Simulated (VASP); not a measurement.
# Ti in VASP: single point with PBEsol

Aim: the single point of Ti with PBEsol.

Program: VASP 6.6.1. These are calculated values, not measurements. Logs are shortened: lines on timing, memory, paths and dates and some standing lists are left out, and cuts for length are marked.

### 1 The cell of the first run

The cell holds a sublattice, 2 atoms: a = 5.707 Å, b = 5.707 Å, c = 5.707 Å, α = 149.30°, β = 149.30°, γ = 43.96°.

### 2 Single point, PBEsol

Contents of INCAR:

```
SYSTEM = Ti
  PREC = Accurate
  ENCUT = 520
  EDIFF = 1E-6
  ISMEAR = 0
  SIGMA = 0.1
  LREAL = .False.
  LASPH = .True.
  NELM = 60
  ALGO = Fast
  ISIF = 2
  LWAVE = .False.
  LCHARG = .False.
  GGA = PS
  NBANDS = 19
```

Contents of KPOINTS:

```
regular mesh
0
Gamma
  16 16 16
  0 0 0
```

Contents of POSCAR:

```
Ti
1.0
   -1.5105126600      1.5105126600      5.2921710000
    1.5105126600     -1.5105126600      5.2921710000
    1.5105126600      1.5105126600     -5.2921710000
Ti
2
Direct
    0.6637399800      0.6637399800      0.0000000000
    0.3362600200      0.3362600200      0.0000000000
```

Potentials or basis: VASP PAW PBE potentials, release 64 (Ti_sv).

The run is started by

```console
cat potpaw_PBE.64/Ti_sv/POTCAR > POTCAR
mpirun -np 1 vasp_std > vasp.out
```

OUTCAR:

```text
SYSTEM = Ti
   PREC = Accurate
   ENCUT = 520
   EDIFF = 1E-6
   ISMEAR = 0
   LREAL = .False.
   LASPH = .True.
   NELM = 60
   ISIF = 2
   GGA = PS

 ion  position               nearest neighbor table
   1  0.664  0.664  0.000-   2 2.81   2 2.81   2 2.81   2 2.81
   2  0.336  0.336  0.000-   1 2.81   1 2.81   1 2.81   1 2.81

  LATTYP: Found a body centered tetragonal cell.
 ALAT       =     3.0210253200
 C/A-ratio  =     3.5035595134

  Lattice vectors:

 A1 = (  -1.5105126600,   1.5105126600,   5.2921710000)
 A2 = (   1.5105126600,  -1.5105126600,   5.2921710000)
 A3 = (   1.5105126600,   1.5105126600,  -5.2921710000)

Analysis of symmetry for initial positions (statically):
=====================================================================
 Subroutine PRICEL returns:
 Original cell was already a primitive cell.

 Routine SETGRP: Setting up the symmetry group for a
 body centered tetragonal supercell.

 Subroutine GETGRP returns: Found 16 space group operations
 (whereof 16 operations were pure point group operations)
 out of a pool of 16 trial point group operations.

The static configuration has the point symmetry D_4h.

Analysis of symmetry for dynamics (positions and initial velocities):
=====================================================================
 Subroutine PRICEL returns:
 Original cell was already a primitive cell.

 Routine SETGRP: Setting up the symmetry group for a
 body centered tetragonal supercell.

 Subroutine GETGRP returns: Found 16 space group operations
 (whereof 16 operations were pure point group operations)
 out of a pool of 16 trial point group operations.

The dynamic configuration has the point symmetry D_4h.

 Subroutine INISYM returns: Found 16 space group operations
 (whereof 16 operations are pure point group operations),
 and found     1 'primitive' translations

----------------------------------------------------------------------------------------

                                     Primitive cell

  volume of cell :      48.2995

  direct lattice vectors                    reciprocal lattice vectors
    -1.510512660  1.510512660  5.292171000     0.000000000  0.331013445  0.094479184
     1.510512660 -1.510512660  5.292171000     0.331013445  0.000000000  0.094479184
     1.510512660  1.510512660 -5.292171000     0.331013445  0.331013445  0.000000000

  length of vectors
[... 79 lines left out ...]
   LASPH  =      T    aspherical Exc in radial PAW
   ENCUT  =  520.0 eV  38.22 Ry    6.18 a.u.  10.61 10.61 10.61*2*pi/ulx,y,z
   NELM   =     60;   NELMIN=  2; NELMDL= -5     # of ELM steps
   EDIFF  = 0.1E-05   stopping-criterion for ELM
   LREAL  =      F    real-space projection
   EDIFFG = 0.1E-04   stopping-criterion for IOM
   NSW    =      0    number of steps for IOM
   IBRION =     -1    ionic relax: 0-MD 1-quasi-New 2-CG
   NFREE  =      0    steps in history (QN), initial steepest desc. (CG)
   ISIF   =      2    stress and relaxation
   ISYM   =      2    0-nonsym 1-usesym 2-fastsym
   POTIM  = 0.5000    time-step for ionic-motion
   TEBEG  =    0.0;   TEEND  =   0.0 temperature during run
   PSTRESS=    0.0 pullay stress
   NELECT =      24.0000    total number of electrons
   NUPDOWN=      -1.0000    fix difference up-down
   EMIN   =  10.00;   EMAX   =-10.00  energy-range for DOS
   EFERMI =   0.00;   METHOD = LEGACY
   ISMEAR =     0;   SIGMA  =   0.10  broadening in eV -4-tet -1-fermi 0-gaus
   EFERMI_NEDOS =   21; number of points for ismear=-14 and -15
   IALGO  =     68    algorithm
   IMIX   =      4    mixing-type and parameters
     AMIX     =   0.40;   BMIX     =  1.00
     AMIX_MAG =   1.60;   BMIX_MAG =  1.00
  volume/ion in A,a.u.               =      24.15       162.97
  Fermi-wavevector in a.u.,A,eV,Ry     =   1.296675  2.450360 22.876364  1.681365
  Thomas-Fermi vector in A             =   2.428116
   LORBIT       =      0    0 simple, 1 ext, 2 COOP (PROOUT), +10 PAW based schemes
   GGA     = PS    functional components
   LHFCALC =     F    Hartree Fock is set to
   AEXX    =    0.0000 exact exchange contribution
   IVDW    =     0    specifies the selected vdW correction
   LEPSILON=     F    determine dielectric tensor
   LRPA    =     F    only Hartree local field effects (RPA)
 non-spin polarized calculation
 RMM-DIIS sequential band-by-band and
 Gauss-broadening in eV      SIGMA  =   0.10
  energy-cutoff  :      520.00
  volume of cell :       48.30
 maximum number of plane-waves:      1327
   NGX = 21   NGY = 21   NGZ = 21

 number of electron      24.0000000 magnetization

 Free energy of the ion-electron system (eV)
  ---------------------------------------------------
  ext. energy  EPLUGINS =         0.00000000
  ---------------------------------------------------
  free energy    TOTEN  =       -15.53877431 eV

  energy without entropy =      -15.53465461  energy(sigma->0) =      -15.53671446

 E-fermi :   5.0911     XC(G=0):  -9.9307

 val. band max:        5.0864268141   @ k =  -0.3125   0.3750   0.1875
 cond. band min:       5.0975713218   @ k =  -0.1250   0.4375   0.0625
 fundamental gap:      0.0111445077
 Fermi energy:         5.0911009934

 k-point     1 :       0.0000    0.0000    0.0000
  band No.  band energies     occupation
      1     -51.8290      2.00000
      2     -51.7094      2.00000
      3     -28.2612      2.00000
      4     -28.0780      2.00000
      5     -28.0780      2.00000
      6     -27.8999      2.00000
[... 505 lines left out ...]
      6     -27.8997      2.00000
[... 11 lines left out ...]
     18       7.5276      0.00000
     19       7.9140      0.00000

 [... further k-points ...]

------------------------ aborting loop because EDIFF is reached ----------------------------------------

  FORCE on cell =-STRESS in cart. coord.  units (eV):
  Direction    XX          YY          ZZ          XY          YZ          ZX
  --------------------------------------------------------------------------------------
  -------------------------------------------------------------------------------------
  Total       -4.5963871     -4.5963871     -2.7501835      0.0000000      0.0000000      0.0000000
  in kB     -152.4700625   -152.4700625    -91.2283152      0.0000000      0.0000000      0.0000000
  external PRESSURE =    -132.0561467 kB  Pullay stress =       0.0000000 kB

 VOLUME and BASIS-vectors are now :
 -----------------------------------------------------------------------------
  energy-cutoff  :      520.00
  volume of cell :       48.30
      direct lattice vectors                 reciprocal lattice vectors
    -1.510512660  1.510512660  5.292171000     0.000000000  0.331013445  0.094479184
     1.510512660 -1.510512660  5.292171000     0.331013445  0.000000000  0.094479184
     1.510512660  1.510512660 -5.292171000     0.331013445  0.331013445  0.000000000

 POSITION                                       TOTAL-FORCE (eV/Angst)
 -----------------------------------------------------------------------------------
      0.00000      0.00000      7.02525         0.000000      0.000000     -0.027489
      0.00000      0.00000      3.55909        -0.000000     -0.000000      0.027489
 -----------------------------------------------------------------------------------
    total drift:                                0.000000     -0.000000     -0.000000

  FREE ENERGIE OF THE ION-ELECTRON SYSTEM (eV)
  ---------------------------------------------------
  free  energy   TOTEN  =       -15.5387743111 eV

  energy  without entropy=      -15.5346546112  energy(sigma->0) =      -15.53671446
```

OSZICAR:

```text
N       E                     dE             d eps       ncg     rms          rms(c)
DAV:   1     0.270647379548E+03    0.27065E+03   -0.13170E+04 13262   0.147E+03
DAV:   2     0.137808210591E+02   -0.25687E+03   -0.25265E+03 13566   0.433E+02
DAV:   3    -0.165742577744E+02   -0.30355E+02   -0.29963E+02 25403   0.123E+02
[... 37 lines left out ...]
RMM:  41    -0.155387707932E+02   -0.11156E-05   -0.16442E-05 16641   0.230E-02    0.295E-03
RMM:  42    -0.155387719845E+02   -0.11913E-05   -0.15284E-05 15663   0.199E-02    0.117E-03
RMM:  43    -0.155387728053E+02   -0.82078E-06   -0.11146E-05 13727   0.179E-02    0.817E-04
RMM:  44    -0.155387736519E+02   -0.84660E-06   -0.10624E-05 13869   0.162E-02    0.102E-03
RMM:  45    -0.155387743111E+02   -0.65925E-06   -0.83733E-06 12984   0.145E-02
   1 F= -.15538774E+02 E0= -.15536714E+02  d E =-.411970E-02
```

stdout:

```text
POSCAR found type information on POSCAR Ti
 POSCAR found :  1 types and       2 ions
 scaLAPACK will be used
 -----------------------------------------------------------------------------
|                                                                             |
|                                                                             |
|     You enforced a specific xc type in the INCAR file but a different       |
[... 55 lines left out ...]
WARNING in EDDRMM: call to ZHEGV failed, returncode =   8  4      6
WARNING in EDDRMM: call to ZHEGV failed, returncode =   8  4     18
WARNING in EDDRMM: call to ZHEGV failed, returncode =   8  4      4
WARNING in EDDRMM: call to ZHEGV failed, returncode =   6  3      6
WARNING in EDDRMM: call to ZHEGV failed, returncode =   6  3      8
WARNING in EDDRMM: call to ZHEGV failed, returncode =   8  4      8
WARNING in EDDRMM: call to ZHEGV failed, returncode =   8  4      5
```

Wall time 52 min (1 thread of Oxide Virtual Turin-like, shared host); peak memory 0.42 GiB.

What came out:

| Item | Value |
| --- | --- |
| Free energy | -15.5388 eV |
| Pressure | -13.2 GPa |
| Largest force | 0.027 eV/Å |
| Band gap on the k mesh | zero (bands 12 and 13 overlap by 0.73 eV) |

Forces in eV/Å, atoms in the order of the input:
```
Ti   0.000  0.000 -0.027
Ti   0.000  0.000  0.027
```

Levels at points of the mesh, in eV from the Fermi level:
```tsv
k point	band 9	band 10	band 11	band 12	band 13	band 14	band 15	band 16
(0.00, 0.00, 0.00)	-5.20	-2.15	-1.44	-0.34	0.30	1.05	1.05	1.90
(0.50, 0.00, 0.00)	-2.11	-1.84	-0.70	0.01	0.61	0.66	0.68	1.05
(0.50, 0.50, 0.00)	-1.85	-1.57	-1.16	-0.92	0.82	1.52	1.93	2.69
(0.50, 0.50, 0.50)	-4.28	-3.25	-1.51	-1.20	0.42	0.88	0.88	1.91
```

Caveat: the PAW data sets were made with another functional, which shifts forces and pressure a little.
